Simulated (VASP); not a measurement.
# CaSe: relaxation of cell and atoms with LDA

The system is CaSe.

```
CELL_PARAMETERS angstrom
0.00000 2.97937 2.97937
2.97937 0.00000 2.97937
2.97937 2.97937 0.00000
ATOMIC_POSITIONS crystal
Ca 0.00000 0.00000 0.00000
Se 0.50000 0.50000 0.50000
```

```json
{"Program": "VASP 6.6.1", "Task": "relaxation of cell and atoms", "Functional": "LDA", "Potentials or basis": "VASP PAW LDA potentials, release 64 (Ca_sv, Se)", "Cutoff": "600 eV", "k mesh": "8 × 8 × 8", "Occupations": "gaussian, width 0.02 eV", "Spin": "no spin polarisation", "Dipole correction": "no", "Further INCAR settings": "ALGO = Normal; EDIFF = 1e-06; IBRION = 2; EDIFFG = -0.005; NSW = 70; ISIF = 3"}
```

| Property | Result |
| --- | --- |
| Relaxed volume | 24.40 Å³/atom |
| Relaxed cell | a = 4.102 Å, b = 4.102 Å, c = 4.102 Å, α = 60.00°, β = 60.00°, γ = 60.00° |
| Space group after relaxing (to 0.1 Å) | Fm-3m (No. 225) |
| Energy gained by relaxing | 26.5 meV/atom |
| Ionic steps | 3 |
| Pressure after relaxing | 0.0 GPa |
| Band gap on the k mesh | 1.71 eV (least direct gap 2.71 eV) |

The path:
```csv
step,energy change (eV),largest force (eV/Å),pressure (GPa),volume (Å³)
1,0.0000,0.0000,-3.89,52.89
2,-0.0513,0.0000,0.83,48.13
3,-0.0530,0.0000,0.01,48.81
```

Final structure:
```cif
data_structure
_symmetry_space_group_name_H-M 'P 1'
_symmetry_Int_Tables_number 1
_cell_length_a 4.1020
_cell_length_b 4.1020
_cell_length_c 4.1020
_cell_angle_alpha 60.000
_cell_angle_beta 60.000
_cell_angle_gamma 60.000
_cell_volume 48.81
loop_
_atom_site_label
_atom_site_type_symbol
_atom_site_fract_x
_atom_site_fract_y
_atom_site_fract_z
_atom_site_occupancy
Ca1 Ca 0.00000 0.00000 0.00000 1
Se1 Se 0.50000 0.50000 0.50000 1
```

Levels at points of the mesh, in eV from the valence-band top:
```
           k point  band 5  band 6  band 7  band 8  band 9  band 10  band 11  band 12
(0.00, 0.00, 0.00)  -12.05    0.00    0.00    0.00    3.43     3.51     3.51     3.51
(0.50, 0.00, 0.00)  -11.22   -3.57   -1.36   -1.36    4.47     5.48     5.49     5.49
(0.50, 0.50, 0.00)  -11.40   -2.69   -1.00   -1.00    1.71     5.02     5.10     6.08
```

Wall time 89 s on 1 thread of Intel(R) Xeon(R) Platinum 8375C CPU @ 2.90GHz (Ice Lake) (shared host), peak memory 0.18 GiB.

A k mesh can miss the band edges. Zero-point motion and thermal expansion aren't in these numbers.
